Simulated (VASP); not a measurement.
# SnTe (P1) in VASP: a series of runs

SnTe is run at these levels: LDA; tasks: single point.

Everything below comes from runs of VASP 6.6.1. Logs are shortened: lines on timing, memory, paths and dates and some standing lists are left out, and cuts for length are marked.

**1. The cell of the first run**

The typed cell holds 2 atoms: a = 5.093 Å, b = 5.049 Å, c = 5.210 Å, α = 62.56°, β = 61.37°, γ = 61.22°.

**2. Single point, LDA**

INCAR

```
SYSTEM = SnTe
  ALGO = Normal
  EDIFF = 1E-6
  ENCUT = 500
  GGA_COMPAT = .FALSE.
  ISIF = 2
  ISMEAR = 0
  LASPH = .TRUE.
  LCHARG = .FALSE.
  LREAL = .FALSE.
  LWAVE = .FALSE.
  NBANDS = 17
  NELM = 120
  PREC = Accurate
  SIGMA = 0.01
```

KPOINTS

```
k-points
0
G
  3 3 3
  0 0 0
```

POSCAR

```
SnTe
1.0
   -0.0585800000      3.6242200000      3.5776500000
    3.5528700000     -0.0677500000      3.5868200000
    3.6420900000      3.7226100000     -0.1569700000
Sn Te
1 1
Direct
    0.9990900000      0.9954000000      0.0050000000
    0.7476020421      0.7508542748      0.7588135431
```

Potentials or basis: VASP PAW LDA potentials, release 64 (Sn_d, Te).

Started as:

```bash
$ cat potpaw_LDA.64/Sn_d/POTCAR potpaw_LDA.64/Te/POTCAR > POTCAR
$ mpirun -np 1 vasp_std > vasp.out
```

OUTCAR:

```text
SYSTEM = SnTe
   EDIFF = 1E-6
   ENCUT = 500
   ISIF = 2
   ISMEAR = 0
   LASPH = .TRUE.
   LREAL = .FALSE.
   NELM = 120
   PREC = Accurate

 ion  position               nearest neighbor table
   1  0.999  0.995  0.005-   2 3.06   2 3.15   2 3.19   2 3.29
   2  0.748  0.751  0.759-   1 3.06   1 3.15   1 3.19   1 3.29

  Warning from LATTYP: Got some problem with cell dimensions!
  Tried to take original basis but could not verify dimensions!
  LATTYP: Found a triclinic cell.
 ALAT       =     8.9788488720
 B/A-ratio  =     0.5623254085
 C/A-ratio  =     0.5856562917
 COS(alpha) =     0.0095695641
 COS(beta)  =     0.3163967810
 COS(gamma) =     0.8572024778

  Lattice vectors:

 A1 = (   3.4636500000,  -3.8581100000,   7.3306100000)
 A2 = (   3.5528700000,  -0.0677500000,   3.5868200000)
 A3 = (  -3.7006700000,  -0.0983900000,   3.7346200000)

Analysis of symmetry for initial positions (statically):
=====================================================================
 Subroutine PRICEL returns:
 Original cell was already a primitive cell.

 Routine SETGRP: Setting up the symmetry group for a
 triclinic supercell.

 Subroutine GETGRP returns: Found  1 space group operations
 (whereof  1 operations were pure point group operations)
 out of a pool of  2 trial point group operations.

The static configuration has the point symmetry C_1 .

Analysis of symmetry for dynamics (positions and initial velocities):
=====================================================================
 Subroutine PRICEL returns:
 Original cell was already a primitive cell.

 Routine SETGRP: Setting up the symmetry group for a
 triclinic supercell.

 Subroutine GETGRP returns: Found  1 space group operations
 (whereof  1 operations were pure point group operations)
 out of a pool of  2 trial point group operations.

The dynamic configuration has the point symmetry C_1 .

 Subroutine INISYM returns: Found  1 space group operations
 (whereof  1 operations are pure point group operations),
 and found     1 'primitive' translations

----------------------------------------------------------------------------------------

                                     Primitive cell

  volume of cell :      98.3484

  direct lattice vectors                    reciprocal lattice vectors
    -0.058580000  3.624220000  3.577650000    -0.135657428  0.138499547  0.136989465
     3.552870000 -0.067750000  3.586820000     0.141202937 -0.132395869  0.136431296
     3.642090000  3.722610000 -0.156970000     0.134641787  0.131380228 -0.130885787

  length of vectors
     5.092934493  5.049034859  5.210305592     0.237384026  0.236813078  0.229173001

  position of ions in fractional coordinates (direct lattice)
     0.999090000  0.995400000  0.005000000
     0.747602042  0.750854275  0.758813543

  ion indices of the primitive-cell ions
   primitive index   ion index
                 1           1
                 2           2

----------------------------------------------------------------------------------------

 KPOINTS: k-points

Automatic generation of k-mesh.
 Grid dimensions read from file:
 generate k-points for:    3    3    3

 Generating k-lattice:

  Cartesian coordinates                     Fractional coordinates (reciprocal lattice)
    -0.045219143  0.046166516  0.045663155     0.333333333  0.000000000  0.000000000
     0.047067646 -0.044131956  0.045477099     0.000000000  0.333333333  0.000000000
     0.044880596  0.043793409 -0.043628596    -0.000000000 -0.000000000  0.333333333

  Length of vectors
     0.079128009  0.078937693  0.076391000

  Shift w.r.t. Gamma in fractional coordinates (k-lattice)
     0.000000000  0.000000000  0.000000000

 Subroutine IBZKPT returns following result:
 ===========================================

 Found     14 irreducible k-points:

 Following reciprocal coordinates:
            Coordinates               Weight
  0.000000  0.000000  0.000000      1.000000
  0.333333 -0.000000 -0.000000      2.000000
  0.000000  0.333333  0.000000      2.000000
  0.333333  0.333333  0.000000      2.000000
 -0.333333  0.333333  0.000000      2.000000
  0.000000  0.000000  0.333333      2.000000
  0.333333  0.000000  0.333333      2.000000
 -0.333333  0.000000  0.333333      2.000000
 -0.000000  0.333333  0.333333      2.000000
  0.333333  0.333333  0.333333      2.000000
 -0.333333  0.333333  0.333333      2.000000
  0.000000 -0.333333  0.333333      2.000000
  0.333333 -0.333333  0.333333      2.000000
 -0.333333 -0.333333  0.333333      2.000000
   k-points           NKPTS =     14   k-points in BZ     NKDIM =     14   number of bands    NBANDS=     17
   number of dos      NEDOS =    301   number of ions     NIONS =      2
   total plane-waves  NPLWV =  64000
   dimension x,y,z NGX =    40 NGY =   40 NGZ =   40
   dimension x,y,z NGXF=    80 NGYF=   80 NGZF=   80
   ions per type =               1   1
   NGX,Y,Z   is equivalent  to a cutoff of  13.06, 13.17, 12.76 a.u.
   NGXF,Y,Z  is equivalent  to a cutoff of  26.11, 26.34, 25.53 a.u.
 SYSTEM =  SnTe
   PREC   = accura    normal or accurate (medium, high low for compatibility)
   ISTART =      0    job   : 0-new  1-cont  2-samecut
   ICHARG =      2    charge: 1-file 2-atom 10-const
   ISPIN  =      1    spin polarized calculation?
   LNONCOLLINEAR =      F non collinear calculations
   LSORBIT =      F    spin-orbit coupling
   LASPH  =      T    aspherical Exc in radial PAW
   ENCUT  =  500.0 eV  36.75 Ry    6.06 a.u.   9.29  9.21  9.50*2*pi/ulx,y,z
   NELM   =    120;   NELMIN=  2; NELMDL= -5     # of ELM steps
   EDIFF  = 0.1E-05   stopping-criterion for ELM
   LREAL  =      F    real-space projection
   EDIFFG = 0.1E-04   stopping-criterion for IOM
   NSW    =      0    number of steps for IOM
   IBRION =     -1    ionic relax: 0-MD 1-quasi-New 2-CG
   NFREE  =      0    steps in history (QN), initial steepest desc. (CG)
   ISIF   =      2    stress and relaxation
   ISYM   =      2    0-nonsym 1-usesym 2-fastsym
   POTIM  = 0.5000    time-step for ionic-motion
   TEBEG  =    0.0;   TEEND  =   0.0 temperature during run
   PSTRESS=    0.0 pullay stress
   NELECT =      20.0000    total number of electrons
   NUPDOWN=      -1.0000    fix difference up-down
   EMIN   =  10.00;   EMAX   =-10.00  energy-range for DOS
   EFERMI =   0.00;   METHOD = LEGACY
   ISMEAR =     0;   SIGMA  =   0.01  broadening in eV -4-tet -1-fermi 0-gaus
   EFERMI_NEDOS =   21; number of points for ismear=-14 and -15
   IALGO  =     38    algorithm
   IMIX   =      4    mixing-type and parameters
     AMIX     =   0.40;   BMIX     =  1.00
     AMIX_MAG =   1.60;   BMIX_MAG =  1.00
  volume/ion in A,a.u.               =      49.17       331.84
  Fermi-wavevector in a.u.,A,eV,Ry     =   0.962710  1.819259 12.610033  0.926811
  Thomas-Fermi vector in A             =   2.092193
   LORBIT       =      0    0 simple, 1 ext, 2 COOP (PROOUT), +10 PAW based schemes
   GGA     = CA    functional components
   LHFCALC =     F    Hartree Fock is set to
   AEXX    =    0.0000 exact exchange contribution
   IVDW    =     0    specifies the selected vdW correction
   LEPSILON=     F    determine dielectric tensor
   LRPA    =     F    only Hartree local field effects (RPA)
 non-spin polarized calculation
 Gauss-broadening in eV      SIGMA  =   0.01
  energy-cutoff  :      500.00
  volume of cell :       98.35
 maximum number of plane-waves:      2513
 NGX is ok and might be reduce to    40

 number of electron      20.0000002 magnetization

 Free energy of the ion-electron system (eV)
  ---------------------------------------------------
  ext. energy  EPLUGINS =         0.00000000
  ---------------------------------------------------
  free energy    TOTEN  =        -8.02243277 eV

  energy without entropy =       -8.02243277  energy(sigma->0) =       -8.02243277

 E-fermi :   2.0415     XC(G=0):  -7.6536

 val. band max:        1.9974558752   @ k =  -0.3333   0.0000   0.3333
 cond. band min:       2.7164569154   @ k =  -0.0000   0.3333   0.3333
 fundamental gap:      0.7190010403
 Fermi energy:         2.0415208291

 k-point     1 :       0.0000    0.0000    0.0000
  band No.  band energies     occupation
      1     -19.1801      2.00000
      2     -19.1793      2.00000
      3     -19.1703      2.00000
      4     -19.1642      2.00000
      5     -19.1611      2.00000
      6      -8.8604      2.00000
[... 9 lines left out ...]
     16       9.1011      0.00000
     17       9.7749      0.00000

 k-point     2 :       0.3333   -0.0000   -0.0000
  band No.  band energies     occupation
      1     -19.1797      2.00000
      2     -19.1790      2.00000
      3     -19.1706      2.00000
      4     -19.1640      2.00000
      5     -19.1605      2.00000
      6      -8.5099      2.00000
[... 9 lines left out ...]
     16       8.7194      0.00000
     17       9.6727      0.00000

 k-point     3 :       0.0000    0.3333    0.0000
  band No.  band energies     occupation
      1     -19.1802      2.00000
      2     -19.1786      2.00000
      3     -19.1703      2.00000
      4     -19.1639      2.00000
      5     -19.1609      2.00000
      6      -8.5226      2.00000
[... 9 lines left out ...]
     16       8.7428      0.00000
     17       9.6525      0.00000

 k-point     4 :       0.3333    0.3333    0.0000
  band No.  band energies     occupation
      1     -19.1798      2.00000
      2     -19.1783      2.00000
      3     -19.1715      2.00000
      4     -19.1641      2.00000
      5     -19.1599      2.00000
      6      -8.3862      2.00000
[... 9 lines left out ...]
     16       9.9967      0.00000
     17      11.3808      0.00000
[... 143 lines left out ...]
      1     -19.1805      2.00000
      2     -19.1783      2.00000
      3     -19.1693      2.00000
      4     -19.1642      2.00000
      5     -19.1611      2.00000
      6      -8.2761      2.00000
[... 9 lines left out ...]
     16       9.5113      0.00000
     17      11.1595      0.00000

 k-point    13 :       0.3333   -0.3333    0.3333
  band No.  band energies     occupation
      1     -19.1804      2.00000
      2     -19.1783      2.00000
      3     -19.1704      2.00000
      4     -19.1638      2.00000
      5     -19.1603      2.00000
      6      -8.2089      2.00000
[... 9 lines left out ...]
     16       9.4703      0.00000
     17      11.2844      0.00000

 k-point    14 :      -0.3333   -0.3333    0.3333
  band No.  band energies     occupation
      1     -19.1799      2.00000
      2     -19.1783      2.00000
      3     -19.1708      2.00000
      4     -19.1641      2.00000
      5     -19.1601      2.00000
      6      -8.2377      2.00000
[... 9 lines left out ...]
     16       9.4620      0.00000
     17      11.1396      0.00000

------------------------ aborting loop because EDIFF is reached ----------------------------------------

  FORCE on cell =-STRESS in cart. coord.  units (eV):
  Direction    XX          YY          ZZ          XY          YZ          ZX
  --------------------------------------------------------------------------------------
  -------------------------------------------------------------------------------------
  Total       -2.0859829     -2.2129769     -2.1429387      0.0700756      0.0984172      0.0584455
  in kB      -33.9823818    -36.0512194    -34.9102392      1.1415888      1.6032967      0.9521259
  external PRESSURE =     -34.9812802 kB  Pullay stress =       0.0000000 kB

 VOLUME and BASIS-vectors are now :
 -----------------------------------------------------------------------------
  energy-cutoff  :      500.00
  volume of cell :       98.35
      direct lattice vectors                 reciprocal lattice vectors
    -0.058580000  3.624220000  3.577650000    -0.135657428  0.138499547  0.136989465
     3.552870000 -0.067750000  3.586820000     0.141202937 -0.132395869  0.136431296
     3.642090000  3.722610000 -0.156970000     0.134641787  0.131380228 -0.130885787

 POSITION                                       TOTAL-FORCE (eV/Angst)
 -----------------------------------------------------------------------------------
      3.49621      3.57210      7.14393         0.119435      0.060881      0.037289
      5.38756      5.48337      5.24873        -0.119435     -0.060881     -0.037289
 -----------------------------------------------------------------------------------
    total drift:                                0.000188      0.000417     -0.000370

  FREE ENERGIE OF THE ION-ELECTRON SYSTEM (eV)
  ---------------------------------------------------
  free  energy   TOTEN  =        -8.0224327687 eV

  energy  without entropy=       -8.0224327687  energy(sigma->0) =       -8.02243277
```

It took 22 s on 1 thread of Intel Xeon 8481C, shared host; peak memory 0.2 GiB.

What came out:

```yaml
Free_energy: -8.0224 eV
Pressure: -3.5 GPa
Largest_force: 0.139 eV/Å
Band_gap_on_the_k_mesh: 0.72 eV (least direct gap 0.96 eV)
```

Forces in eV/Å, atoms in the order of the input:
```
Sn   0.119  0.061  0.037
Te  -0.119 -0.061 -0.037
```

Stress tensor (GPa, compression positive):
```
-3.40  0.11  0.10
 0.11 -3.61  0.16
 0.10  0.16 -3.49
```

Caveat: the k points lie up to 0.50 Å⁻¹ apart; semilocal functionals underestimate gaps, and a narrow one can read as zero; spin-orbit coupling is left out, which moves the levels of the heavy elements. A k mesh can miss the band edges.

(Part 1 of 2 ends here.)
